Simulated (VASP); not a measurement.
# Al4NiPt3 (P1) in VASP: relaxation of cell and atoms with PBE

Aim: the relaxation of cell and atoms of Al4NiPt3 with PBE.

Everything below comes from runs of VASP 6.6.1. Logs are shortened: lines on timing, memory, paths and dates and some standing lists are left out, and cuts for length are marked.

## 1. The cell of the first run

The typed cell holds 8 atoms: a = 5.321 Å, b = 5.287 Å, c = 5.177 Å, α = 108.89°, β = 109.54°, γ = 109.76°.

## 2. Relaxation of cell and atoms, PBE

INCAR reads:

```
SYSTEM = Al4NiPt3
ALGO     = Normal         ! electronic algorithm
EDIFF    = 1E-7           ! SCF threshold, eV
EDIFFG   = -0.025         ! ionic threshold
ENCUT    = 540            ! plane-wave cutoff, eV
GGA      = PE             ! functional
GGA_COMPAT= .False.      
IBRION   = 2              ! ionic algorithm
ISIF     = 3              ! what is computed and relaxed
ISMEAR   = 0              ! smearing method
KPAR     = 8            
LASPH    = .True.         ! aspherical terms in the spheres
LCHARG   = .False.        ! write CHGCAR
LREAL    = .False.        ! projectors in reciprocal space
LWAVE    = .False.        ! write WAVECAR
NELM     = 120            ! most SCF steps
NELMIN   = 4            
NSW      = 80             ! ionic steps
PREC     = Accurate       ! precision mode
SIGMA    = 0.2            ! smearing width, eV
```

KPOINTS reads:

```
k-points
0
Gamma
  6 6 6
  0 0 0
```

POSCAR reads:

```
Al4NiPt3
1.0
   -3.0592123333      3.0904673112      3.0658577496
    3.0897865177     -3.0304052544      3.0363698773
    2.9947236926      2.9659166138     -3.0057956929
Al Ni Pt
4 1 3
Direct
    0.4733537655      0.4718764811      0.5046064376
    0.0251582359      0.5048275350      1.0196771179
    0.4726924090     -0.0143309833     -0.0357299197
    1.0429850724      1.0374239986      0.5457270900
    0.0191491329      1.0212132404      1.0085721925
    0.4939789433     -0.0154345241      0.5125714678
   -0.0117447835      0.4878771348      0.4864810036
    0.4844272246      0.5065471175     -0.0419053895
```

Potentials or basis: VASP PAW PBE potentials, release 64 (Al, Ni, Pt).

On the command line:

```sh
$ cat potpaw_PBE.64/Al/POTCAR potpaw_PBE.64/Ni/POTCAR potpaw_PBE.64/Pt/POTCAR > POTCAR
$ mpirun -np 8 vasp_std > vasp.out
```

OUTCAR:

```text
SYSTEM = Al4NiPt3
   EDIFF = 1E-7
   EDIFFG = -0.025
   ENCUT = 540
   GGA = PE
   IBRION = 2
   ISIF = 3
   ISMEAR = 0
   LASPH = .True.
   LREAL = .False.
   NELM = 120
   NELMIN = 4
   NSW = 80
   PREC = Accurate

 ion  position               nearest neighbor table
   1  0.473  0.472  0.505-   8 2.27   5 2.47   7 2.58   6 2.63   6 2.66   7 2.75   4 2.77   5 2.83
                             8 2.91   2 2.93   3 2.98   3 3.12   2 3.14   4 3.35
   2  0.025  0.505  0.020-   7 2.52   5 2.53   6 2.54   8 2.57   7 2.67   6 2.75   5 2.76   8 2.79
                             4 2.92   1 2.93   3 3.01   3 3.12   1 3.14   4 3.17
   3  0.473  0.986  0.964-   6 2.38   8 2.54   5 2.56   7 2.57   7 2.71   4 2.74   8 2.74   5 2.77
                             6 2.80   1 2.98   2 3.01   2 3.12   1 3.12   4 3.34
   4  0.043  0.037  0.546-   8 2.35   5 2.47   6 2.56   7 2.59   5 2.71   7 2.72   3 2.74   1 2.77
                             6 2.78   2 2.92   8 2.96   2 3.17   3 3.34   1 3.35
   5  0.019  0.021  0.009-   4 2.47   1 2.47   2 2.53   3 2.56   4 2.71   2 2.76   3 2.77   1 2.83
                             7 2.97   6 2.99   8 3.06   8 3.06   6 3.08   7 3.12
   6  0.494  0.985  0.513-   3 2.38   2 2.54   4 2.56   1 2.63   1 2.66   2 2.75   4 2.78   3 2.80
                             7 2.98   5 2.99   8 3.00   5 3.08   8 3.12   7 3.12
   7  0.988  0.488  0.486-   2 2.52   3 2.57   1 2.58   4 2.59   2 2.67   3 2.71   4 2.72   1 2.75
                             8 2.88   5 2.97   6 2.98   5 3.12   6 3.12   8 3.18
   8  0.484  0.507  0.958-   1 2.27   4 2.35   3 2.54   2 2.57   3 2.74   2 2.79   7 2.88   1 2.91
                             4 2.96   6 3.00   5 3.06   5 3.06   6 3.12   7 3.18

  LATTYP: Found a triclinic cell.
 ALAT       =     8.5130886090
 B/A-ratio  =     0.6081055114
 C/A-ratio  =     1.0173244966
 COS(alpha) =     0.0029907750
 COS(beta)  =     0.5108391210
 COS(gamma) =     0.8091804341

  Lattice vectors:

 A1 = (  -0.0950628251,   5.9963218682,  -6.0421655702)
 A2 = (   2.9947236926,   2.9659166138,  -3.0057956929)
 A3 = (  -6.1150843947,   0.0044265838,  -6.1328018113)

Analysis of symmetry for initial positions (statically):
=====================================================================
 Subroutine PRICEL returns:
 Original cell was already a primitive cell.

 Routine SETGRP: Setting up the symmetry group for a
 triclinic supercell.

 Subroutine GETGRP returns: Found  1 space group operations
 (whereof  1 operations were pure point group operations)
 out of a pool of  2 trial point group operations.

The static configuration has the point symmetry C_1 .

Analysis of symmetry for dynamics (positions and initial velocities):
=====================================================================
 Subroutine PRICEL returns:
 Original cell was already a primitive cell.

 Routine SETGRP: Setting up the symmetry group for a
 triclinic supercell.

 Subroutine GETGRP returns: Found  1 space group operations
 (whereof  1 operations were pure point group operations)
 out of a pool of  2 trial point group operations.

The dynamic configuration has the point symmetry C_1 .

 Subroutine INISYM returns: Found  1 space group operations
 (whereof  1 operations are pure point group operations),
 and found     1 'primitive' translations

----------------------------------------------------------------------------------------

                                     Primitive cell

  volume of cell :     112.4073

  direct lattice vectors                    reciprocal lattice vectors
    -3.059212333  3.090467311  3.065857750     0.000917727  0.163515638  0.162260557
     3.089786518 -3.030405254  3.036369877     0.163533750  0.000124284  0.163054000
     2.994723693  2.965916614 -3.005795693     0.166133238  0.166908569 -0.002475204

  length of vectors
     5.320643950  5.286745574  5.176856102     0.230362094  0.230932695  0.235509766

  position of ions in fractional coordinates (direct lattice)
     0.473353766  0.471876481  0.504606438
     0.025158236  0.504827535  0.019677118
     0.472692409  0.985669017  0.964270080
     0.042985072  0.037423999  0.545727090
     0.019149133  0.021213240  0.008572192
     0.493978943  0.984565476  0.512571468
     0.988255217  0.487877135  0.486481004
     0.484427225  0.506547117  0.958094610

  ion indices of the primitive-cell ions
   primitive index   ion index
                 1           1
                 2           2
                 3           3
                 4           4
                 5           5
                 6           6
                 7           7
                 8           8

----------------------------------------------------------------------------------------

 KPOINTS: k-points

Automatic generation of k-mesh.
 Grid dimensions read from file:
 generate k-points for:    6    6    6

 Generating k-lattice:

  Cartesian coordinates                     Fractional coordinates (reciprocal lattice)
     0.000152954  0.027252606  0.027043426     0.166666667 -0.000000000  0.000000000
     0.027255625  0.000020714  0.027175667    -0.000000000  0.166666667  0.000000000
     0.027688873  0.027818095 -0.000412534    -0.000000000  0.000000000  0.166666667

  Length of vectors
     0.038393682  0.038488783  0.039251628

  Shift w.r.t. Gamma in fractional coordinates (k-lattice)
     0.000000000  0.000000000  0.000000000

 Subroutine IBZKPT returns following result:
 ===========================================

 Found    112 irreducible k-points:

 Following reciprocal coordinates:
            Coordinates               Weight
  0.000000  0.000000  0.000000      1.000000
  0.166667 -0.000000 -0.000000      2.000000
  0.333333 -0.000000  0.000000      2.000000
  0.500000 -0.000000 -0.000000      1.000000
  0.000000  0.166667  0.000000      2.000000
  0.166667  0.166667  0.000000      2.000000
[... 16 lines left out ...]
  0.333333  0.000000  0.166667      2.000000
  0.500000 -0.000000  0.166667      2.000000
 [... further k-points ...]
   k-points           NKPTS =    112   k-points in BZ     NKDIM =    112   number of bands    NBANDS=     31
   number of dos      NEDOS =    301   number of ions     NIONS =      8
   total plane-waves  NPLWV =  64000
   dimension x,y,z NGX =    40 NGY =   40 NGZ =   40
   dimension x,y,z NGXF=    80 NGYF=   80 NGZF=   80
   ions per type =               4   1   3
   NGX,Y,Z   is equivalent  to a cutoff of  12.50, 12.58, 12.85 a.u.
   NGXF,Y,Z  is equivalent  to a cutoff of  25.00, 25.16, 25.69 a.u.
 SYSTEM =  Al4NiPt3
   PREC   = accura    normal or accurate (medium, high low for compatibility)
   ISTART =      0    job   : 0-new  1-cont  2-samecut
   ICHARG =      2    charge: 1-file 2-atom 10-const
   ISPIN  =      1    spin polarized calculation?
   LNONCOLLINEAR =      F non collinear calculations
   LSORBIT =      F    spin-orbit coupling
   LASPH  =      T    aspherical Exc in radial PAW
   ENCUT  =  540.0 eV  39.69 Ry    6.30 a.u.  10.08 10.02  9.81*2*pi/ulx,y,z
   NELM   =    120;   NELMIN=  4; NELMDL= -5     # of ELM steps
   EDIFF  = 0.1E-06   stopping-criterion for ELM
   LREAL  =      F    real-space projection
   EDIFFG = -.3E-01   stopping-criterion for IOM
   NSW    =     80    number of steps for IOM
   IBRION =      2    ionic relax: 0-MD 1-quasi-New 2-CG
   NFREE  =      1    steps in history (QN), initial steepest desc. (CG)
   ISIF   =      3    stress and relaxation
   ISYM   =      2    0-nonsym 1-usesym 2-fastsym
   POTIM  = 0.5000    time-step for ionic-motion
   TEBEG  =    0.0;   TEEND  =   0.0 temperature during run
   PSTRESS=    0.0 pullay stress
   NELECT =      52.0000    total number of electrons
   NUPDOWN=      -1.0000    fix difference up-down
   EMIN   =  10.00;   EMAX   =-10.00  energy-range for DOS
   EFERMI =   0.00;   METHOD = LEGACY
   ISMEAR =     0;   SIGMA  =   0.20  broadening in eV -4-tet -1-fermi 0-gaus
   EFERMI_NEDOS =   21; number of points for ismear=-14 and -15
   IALGO  =     38    algorithm
   IMIX   =      4    mixing-type and parameters
     AMIX     =   0.40;   BMIX     =  1.00
     AMIX_MAG =   1.60;   BMIX_MAG =  1.00
  volume/ion in A,a.u.               =      14.05        94.82
  Fermi-wavevector in a.u.,A,eV,Ry     =   1.266128  2.392636 21.811242  1.603081
  Thomas-Fermi vector in A             =   2.399345
   LORBIT       =      0    0 simple, 1 ext, 2 COOP (PROOUT), +10 PAW based schemes
   GGA     = PE    functional components
   LHFCALC =     F    Hartree Fock is set to
   AEXX    =    0.0000 exact exchange contribution
   IVDW    =     0    specifies the selected vdW correction
   LEPSILON=     F    determine dielectric tensor
   LRPA    =     F    only Hartree local field effects (RPA)
 conjugate gradient relaxation of ions
 non-spin polarized calculation
 Gauss-broadening in eV      SIGMA  =   0.20
  energy-cutoff  :      540.00
  volume of cell :      112.41
 maximum number of plane-waves:      3238
   NGX = 21   NGY = 19   NGZ = 19

--------------------------------------- Ionic step        1  -------------------------------------------

 number of electron      52.0000002 magnetization

 Free energy of the ion-electron system (eV)
  ---------------------------------------------------
  ext. energy  EPLUGINS =         0.00000000
  ---------------------------------------------------
  free energy    TOTEN  =       -44.46402821 eV

  energy without entropy =      -44.42580548  energy(sigma->0) =      -44.44491685

------------------------ aborting loop because EDIFF is reached ----------------------------------------

  FORCE on cell =-STRESS in cart. coord.  units (eV):
  Direction    XX          YY          ZZ          XY          YZ          ZX
  --------------------------------------------------------------------------------------
  -------------------------------------------------------------------------------------
  Total        5.3905233      5.9666427      5.8617896      3.8800332     -2.2348753     -1.5181625
  in kB       76.8328407     85.0444533     83.5499485     55.3033450    -31.8543868    -21.6388526
  external PRESSURE =      81.8090808 kB  Pullay stress =       0.0000000 kB
[... 69 lines left out ...]
  energy  without entropy=      -44.9800733251  energy(sigma->0) =      -45.00208015

--------------------------------------- Ionic step        3  -------------------------------------------

 number of electron      52.0000005 magnetization

 E-fermi :   9.7323     XC(G=0): -11.7807

 val. band max:        9.6496544669   @ k =   0.3333   0.5000   0.3333
 cond. band min:       9.7348170576   @ k =  -0.0000  -0.3333   0.3333
 fundamental gap:      0.0851625906
 Fermi energy:         9.7322715319

 k-point     1 :       0.0000    0.0000    0.0000
  band No.  band energies     occupation
      1      -1.2479      2.00000
      2       2.7663      2.00000
      3       2.8123      2.00000
      4       2.8201      2.00000
      5       4.3545      2.00000
      6       4.3884      2.00000
[... 842 lines left out ...]
  FREE ENERGIE OF THE ION-ELECTRON SYSTEM (eV)
  ---------------------------------------------------
  free  energy   TOTEN  =       -45.2495170125 eV

  energy  without entropy=      -45.2092835011  energy(sigma->0) =      -45.22940026

[... ionic steps 4 to 20 ...]

--------------------------------------- Ionic step       21  -------------------------------------------

 number of electron      52.0000010 magnetization

------------------------ aborting loop because EDIFF is reached ----------------------------------------

  FORCE on cell =-STRESS in cart. coord.  units (eV):
  Direction    XX          YY          ZZ          XY          YZ          ZX
  --------------------------------------------------------------------------------------
  -------------------------------------------------------------------------------------
  Total        0.0963705      0.1088106      0.1031277     -0.0572842      0.0556632      0.0190590
  in kB        1.3628027      1.5387213      1.4583580     -0.8100717      0.7871495      0.2695190
  external PRESSURE =       1.4532940 kB  Pullay stress =       0.0000000 kB
[... 69 lines left out ...]
  energy  without entropy=      -45.5755288200  energy(sigma->0) =      -45.59322386

--------------------------------------- Ionic step       23  -------------------------------------------

 number of electron      52.0000015 magnetization

 Free energy of the ion-electron system (eV)
  ---------------------------------------------------
  ext. energy  EPLUGINS =         0.00000000
  ---------------------------------------------------
  free energy    TOTEN  =       -45.61108163 eV

  energy without entropy =      -45.57563808  energy(sigma->0) =      -45.59335985

 E-fermi :  10.5198     XC(G=0): -12.0402

 val. band max:       10.5145930348   @ k =  -0.0000  -0.3333   0.3333
 cond. band min:      10.6451248620   @ k =   0.5000   0.5000   0.1667
 fundamental gap:      0.1305318272
 Fermi energy:        10.5198237445

 k-point     1 :       0.0000    0.0000    0.0000
  band No.  band energies     occupation
      1      -0.9344      2.00000
      2       3.1773      2.00000
      3       3.1797      2.00000
      4       3.1825      2.00000
      5       4.7573      2.00000
      6       4.7603      2.00000
[... 842 lines left out ...]
  FREE ENERGIE OF THE ION-ELECTRON SYSTEM (eV)
  ---------------------------------------------------
  free  energy   TOTEN  =       -45.6110816263 eV

  energy  without entropy=      -45.5756380766  energy(sigma->0) =      -45.59335985

 reached required accuracy - stopping structural energy minimisation
```

It took 21 min on 8 MPI ranks of Intel Xeon Platinum 8259CL at 2.50GHz (Skylake/Cascade Lake), shared host; peak memory 0.58 GiB.

What came out:

- Free energy: -45.6111 eV
- Relaxed volume: 14.19 Å³/atom
- Relaxed cell: a = 5.279 Å, b = 5.282 Å, c = 5.287 Å, α = 109.45°, β = 109.49°, γ = 109.48°
- Space group after relaxing (to 0.1 Å): Im-3m (No. 229)
- Energy gained by relaxing: 143.4 meV/atom
- Ionic steps: 23
- Pressure after relaxing: -0.2 GPa
- Largest force after relaxing: 0.024 eV/Å
- Band gap on the k mesh: zero (bands 26 and 27 overlap by 2.37 eV)

Forces on the atoms (eV/Å):
```
Al   0.003  0.000 -0.002
Al  -0.007 -0.012 -0.008
Al   0.011  0.008  0.009
Al  -0.004  0.013  0.002
Ni  -0.002  0.006  0.018
Pt   0.001 -0.003  0.006
Pt   0.000 -0.018 -0.016
Pt  -0.003  0.007 -0.010
```

Stress tensor (GPa, compression positive):
```
-0.18 -0.12  0.03
-0.12 -0.15  0.12
 0.03  0.12 -0.13
```

Step by step:
```
step  energy change (eV)  largest force (eV/Å)  pressure (GPa)  volume (Å³)
   1              0.0000                3.9860            8.18       112.41
   2             -0.5601                0.4048          -12.59       124.39
   3             -0.7855                0.8708           -6.88       119.50
   4             -1.0321                0.4674            2.94       112.01
   5             -1.0400                0.4965            1.25       113.05
   6             -1.0889                0.3650            0.31       113.46
   7             -1.1019                0.4317           -0.31       113.82
   8             -1.1215                0.2392            0.10       113.47
   9             -1.1286                0.2102            0.63       113.09
  10             -1.1355                0.1348           -0.94       114.04
  11             -1.1356                0.1389           -0.83       113.97
  12             -1.1414                0.0948            0.07       113.37
  13             -1.1416                0.0965            0.20       113.28
  14             -1.1439                0.0616            0.01       113.39
  15             -1.1446                0.0893           -0.19       113.51
  16             -1.1456                0.0554            0.25       113.24
  17             -1.1456                0.0523            0.28       113.21
  18             -1.1462                0.0405           -0.13       113.47
  19             -1.1462                0.0403           -0.10       113.45
  20             -1.1466                0.0364            0.01       113.38
  21             -1.1467                0.0434            0.15       113.30
  22             -1.1469                0.0367            0.05       113.36
  23             -1.1471                0.0239           -0.15       113.49
```

Final structure:
```
Al Ni Pt
1.0
    -3.05051    3.04570    3.04709
     3.04989   -3.04964    3.04969
     3.05384    3.05356   -3.05066
Al Ni Pt
4 1 3
Direct
  0.50005 0.49936 0.49905
  0.00090 0.50033 0.00059
  0.49922 0.00013 0.00002
  0.99976 0.00019 0.50014
  0.99806 0.99879 0.99959
  0.50028 0.00011 0.50062
  0.00095 0.50031 0.50032
  0.50078 0.50076 0.99966
```

Caveat: spin-orbit coupling is left out, which moves the levels of the heavy elements. Spin polarisation is off, so any magnetic state and its effect on volume and gap are missing.

The gap in the log of VASP goes by the Fermi energy; the results here count the filled bands.